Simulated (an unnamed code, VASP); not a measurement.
One calculation of BeCd2Se3, two programs

File INCAR:

```
SYSTEM = BeCd2Se3
  PREC = Accurate
  ENCUT = 600
  EDIFF = 1E-6
  ISMEAR = 0
  SIGMA = 0.1
  LREAL = .FALSE.
  LASPH = .TRUE.
  NELM = 60
  ALGO = Normal
  ISIF = 3
  LWAVE = .FALSE.
  LCHARG = .FALSE.
  GGA = PE
  IBRION = 2
  NSW = 90
  EDIFFG = -0.04
```

File KPOINTS:

```
regular mesh
0
G
  3 3 6
  0 0 0
```

The input POSCAR:

```
BeCd2Se3
1.0
    6.5439336000      0.0000000000      0.0000000000
   -3.2719668000      5.6672127400      0.0000000000
    0.0000000000      0.0000000000      3.5992334300
Be Cd Se
1 2 3
Direct
    0.0000000000      0.0000000000      0.0000000000
    0.3333333300      0.6666666700      0.0000000000
    0.6666666700      0.3333333300      0.0000000000
    0.5000000000      0.0000000000      0.5000000000
    0.5000000000      0.5000000000      0.5000000000
    0.0000000000      0.5000000000      0.5000000000
```

Input for the unnamed code:

```yaml
crystal:
  lattice:
    - [6.5439336, 0.0, 0.0]
    - [-3.2719668, 5.66721274, 0.0]
    - [0.0, 0.0, 3.59923343]
  atoms:
    - { symbol: Be, position: [0.0, 0.0, 0.0] }
    - { symbol: Cd, position: [0.33333333, 0.66666667, 0.0] }
    - { symbol: Cd, position: [0.66666667, 0.33333333, 0.0] }
    - { symbol: Se, position: [0.5, 0.0, 0.5] }
    - { symbol: Se, position: [0.5, 0.5, 0.5] }
    - { symbol: Se, position: [0.0, 0.5, 0.5] }
basis:
  ecutwfc: 420
kpoints:
  mp_grid: { grid: [3, 3, 6] }
hamiltonian:
  xc: pbe
scf:
  occupations: { method: gaussian, width: 0.1 }
  lower_state_search: "off"
output:
  forces: true
  stress: true
  eigenvalues: true
relax:
  adjacent_minimum: "off"
  f_tol: 0.04
  max_steps: 70
  cell: { stress_tol: 0.4 }
```

Change from the starting cell: species swapped into the GdB2Ru3 type (P6/mmm, No. 191).

Alike in both runs: task relaxation of cell and atoms; functional PBE; k mesh 3 × 3 × 6; occupations gaussian, width 0.1 eV; no spin polarisation.

|  | VASP | unnamed code |
| --- | --- | --- |
| version | VASP 6.6.1 | unnamed code |
| potentials or method | VASP PAW PBE potentials, release 64 (Be, Cd, Se), cutoff 600 eV | scalar-relativistic, plane waves, PAW |
| valence electrons in the cell | 44 | 90 |

The unnamed code gave:

```
gap on the k mesh at the Fermi level, each at its own relaxed structure (eV) : none
relaxed volume (Å³/atom)                                                     : 26.78
relaxed cell length with the largest relative difference (Å)                 : 4.074
```

Question: Estimate VASP's values.

Answer: gap on the k mesh at the Fermi level, each at its own relaxed structure (eV): none; relaxed volume (Å³/atom): 26.76; relaxed cell length with the largest relative difference (Å): 4.118.

A gap of «none» marks a metal or a gap that the smearing closes. VASP's potentials hold 44 valence electrons a cell and the unnamed code's 90, so a difference there can come from the potentials and not from the codes.

The k mesh is coarse, so the values compare programs but aren't converged. Noted on VASP's run: the volume moved by over 15 %.

Run times:

|  | unnamed code | VASP |
| --- | --- | --- |
| wall time | 16 s | not given |
| run on | 1 thread | 1 core |
| processor | Intel Xeon 6975P-C (Granite Rapids) | AMD EPYC 9R45 (Zen 5) |
| launch command | `dft run input.yaml --threads 1 --pin off --max-ram 2560MiB --backend cpu --events-out ev --progress --plain --runs-dir out` | `mpirun -np 1 vasp_std > vasp.out` |

Each time is that of a single run on a host shared with other jobs, which can slow it. The unnamed code's time covers its whole relaxation, of 5 steps. The unnamed code was a development build. These times show the scale of the cost.
